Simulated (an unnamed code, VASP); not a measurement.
**One calculation of C, two programs**

Contents of INCAR:

```
  ALGO = Normal
  EDIFF = 1E-6
  ENCUT = 520
  GGA = CA
  ISIF = 2
  ISMEAR = 0
  LASPH = T
  LCHARG = F
  LREAL = F
  LWAVE = F
  NBANDS = 26
  NELM = 100
  PREC = Accurate
  SIGMA = 0.05
```

The input KPOINTS:

```
k-points
0
Gamma
  12 12 4
```

File POSCAR:

```
C
1.0
    2.4314921993      0.0000000000      0.0000000000
   -1.2157460996      2.1057340137      0.0000000000
    0.0000000000      0.0000000000      8.5978723127
C
8
Direct
    0.0000000000      0.0000000000      0.0958582779
    0.0000000000      0.0000000000      0.5958582779
    0.0000000000      0.0000000000      0.4041417221
    0.0000000000      0.0000000000      0.9041417221
    0.3333333333      0.6666666667      0.1532727096
    0.6666666667      0.3333333333      0.6532727096
    0.3333333333      0.6666666667      0.3467272904
    0.6666666667      0.3333333333      0.8467272904
```

Input for the unnamed code:

```yaml
crystal:
  lattice:
    - [2.4314921993, 0.0, 0.0]
    - [-1.2157460996, 2.1057340137, 0.0]
    - [0.0, 0.0, 8.5978723127]
  atoms:
    - { symbol: C, position: [0.0, 0.0, 0.0958582779] }
    - { symbol: C, position: [0.0, 0.0, 0.5958582779] }
    - { symbol: C, position: [0.0, 0.0, 0.4041417221] }
    - { symbol: C, position: [0.0, 0.0, 0.9041417221] }
    - { symbol: C, position: [0.3333333333, 0.6666666667, 0.1532727096] }
    - { symbol: C, position: [0.6666666667, 0.3333333333, 0.6532727096] }
    - { symbol: C, position: [0.3333333333, 0.6666666667, 0.3467272904] }
    - { symbol: C, position: [0.6666666667, 0.3333333333, 0.8467272904] }
basis:
  ecutwfc: 520.0
kpoints:
  mp_grid: { grid: [12, 12, 4] }
hamiltonian:
  xc: lda
  pseudopotentials: { kind: paw, paw: { folder: soft_1 } }
scf:
  occupations: { method: gaussian, width: 0.05 }
output:
  forces: true
  stress: true
  eigenvalues: true
```

Change from the starting cell: mode 21 frozen in at +0.024 Å, strain +e along z and -e/2 along x and y +0.0467.

Alike in both runs: task single point; functional LDA; k mesh 12 × 12 × 4; occupations gaussian, width 0.05 eV; no spin polarisation.

```csv
,VASP,unnamed code
version,VASP 6.6.1,unnamed code
potentials or method,"VASP PAW LDA potentials, release 64 (C), cutoff 520 eV","scalar-relativistic, plane waves, PAW"
valence electrons in the cell,32,32
```

```csv
,VASP,unnamed code,unnamed code less VASP
gap on the k mesh at the Fermi level (eV),2.61,2.61,-0.003
least direct gap on the mesh (eV),2.61,2.61,-0.003
pressure (GPa),8.7,7.0,-1.73
"traceless stress, the component that is largest in VASP (GPa)",-53.68,-53.21,+0.471
rms of the force components (eV/Å),0.738,0.719,-0.0188
```

LDA's correlation is that of Perdew and Zunger in VASP and of Perdew and Wang (1992) in the unnamed code. Atom by atom the forces differ by 0.019 eV/Å (rms over components).

Run times:

|  | unnamed code | VASP |
| --- | --- | --- |
| wall time | 4.2 s | not given |
| run on | 2 threads | 1 core |
| processor | Arm Neoverse N1 | AMD EPYC 7R43 (Zen 3) |
| launch command | `dft run input.yaml --threads 2 --pin off --max-ram 4096MiB --backend cpu --events-out ev --progress --plain --runs-dir out` | `mpirun -np 1 vasp_std > vasp.out` |

Each time is that of a single run on a shared host, so it is rough. A time includes anything else that the run computed. The unnamed code was a development build.
